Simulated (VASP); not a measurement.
Wanted: the native input for a VASP 6.6.1 run.

- Task: relaxation of cell and atoms
- Functional: r2SCAN
- Potentials or basis: VASP PAW PBE potentials, release 64 (Zn, S)
- Cutoff: 600 eV
- k mesh: 8 × 8 × 8
- Occupations: gaussian, width 0.01 eV
- Spin: no spin polarisation
- Target pressure: 1 GPa
- Dipole correction: no
- Further INCAR settings: ALGO = Normal; EDIFF = 1e-07; IBRION = 2; EDIFFG = -0.002; NSW = 100; ISIF = 3

Crystal: ZnS.

```
CELL_PARAMETERS angstrom
0.00000 2.69452 2.69452
2.69452 0.00000 2.69452
2.69452 2.69452 0.00000
ATOMIC_POSITIONS crystal
Zn 0.75000 0.75000 0.75000
S 0.00000 0.00000 0.00000
```

One way to write it, as run:

POSCAR

```
ZnS
1.0
    0.0000000000      2.6945166844      2.6945166844
    2.6945166844      0.0000000000      2.6945166844
    2.6945166844      2.6945166844      0.0000000000
Zn S
1 1
Direct
    0.7500000000      0.7500000000      0.7500000000
    0.0000000000      0.0000000000      0.0000000000
```

INCAR.step1

```
PREC = Accurate
ENCUT = 600
ISMEAR = 0
SIGMA = 0.01
LREAL = False
LASPH = True
NELM = 60
GGA = PE
ALGO = Normal
EDIFF = 1E-4
LWAVE = True
LCHARG = False
```

INCAR.step2

```
PREC = Accurate
ENCUT = 600
EDIFF = 1E-7
ISMEAR = 0
SIGMA = 0.01
LREAL = False
LASPH = True
NELM = 60
ALGO = Normal
ISIF = 3
LWAVE = False
LCHARG = False
METAGGA = R2SCAN
LMIXTAU = True
IBRION = 2
NSW = 100
EDIFFG = -0.002
PSTRESS = 10.0
ISTART = 1
```

KPOINTS

```
regular mesh
0
Gamma
  8 8 8
```

Potentials or basis: VASP PAW PBE potentials, release 64 (Zn, S).

Command:

```console
$ cat potpaw_PBE.64/Zn/POTCAR potpaw_PBE.64/S/POTCAR > POTCAR
$ cp INCAR.step1 INCAR
$ mpirun -np 1 vasp_std > vasp.out
$ cp INCAR.step2 INCAR
$ mpirun -np 1 vasp_std > vasp.out
```

It gave:

```yaml
Relaxed_volume: 19.32 Å³/atom
Relaxed_cell: a = 3.795 Å, b = 3.795 Å, c = 3.795 Å, α = 60.00°, β = 60.00°, γ = 60.00°
Space_group_after_relaxing_to_0.1_Å: F-43m (No. 216)
Energy_change_on_relaxing_the_run_minimises_the_enthalpy: +0.6 meV/atom
Ionic_steps: 4
Pressure_after_relaxing: 1.0 GPa
Band_gap_on_the_k_mesh: 2.77 eV
```

Caveat: the cell is relaxed towards a set pressure, so the run minimises the enthalpy, not the energy; the PAW data sets were made with another functional, which shifts forces and pressure a little.

Wall time 4.4 min on 1 thread of Intel(R) Xeon(R) Platinum 8259CL CPU @ 2.50GHz (Skylake/Cascade Lake), with other jobs on the host, peak memory 0.18 GiB.
